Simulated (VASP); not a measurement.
ZrS, 2 atoms in the cell. The cell holds a wire or tube with vacuum around it, 2 atoms: a = 9.000 Å, b = 9.300 Å, c = 4.702 Å, α = 90.00°, β = 90.00°, γ = 90.00°. 

- Program: VASP 6.6.1
- Task: single point
- Functional: r2SCAN
- Potentials or basis: VASP PAW PBE potentials, release 64 (Zr_sv, S)
- Cutoff: 520 eV
- k mesh: 1 × 1 × 14
- Occupations: gaussian, width 0.05 eV
- Spin: collinear spin
- Starting moments: [1.5, 0.5] μB
- Dipole correction: no
- Further INCAR settings: ALGO = Normal; EDIFF = 1e-06; NBANDS = 20

Potentials or basis: VASP PAW PBE potentials, release 64 (Zr_sv, S).

Command:

```bash
$ cat potpaw_PBE.64/Zr_sv/POTCAR potpaw_PBE.64/S/POTCAR > POTCAR
$ cp INCAR.step1 INCAR
$ mpirun -np 1 vasp_std > vasp.out
$ cp INCAR.step2 INCAR
$ mpirun -np 1 vasp_std > vasp.out
```

Hardware: 1 thread of Intel Xeon 8259CL (shared host).

**Question.** How long does it take, and how much memory?

**Answer.** Wall time 26 min on 1 thread of Intel Xeon 8259CL, with other jobs on the host, peak memory 0.69 GiB. Counts: k points 8.
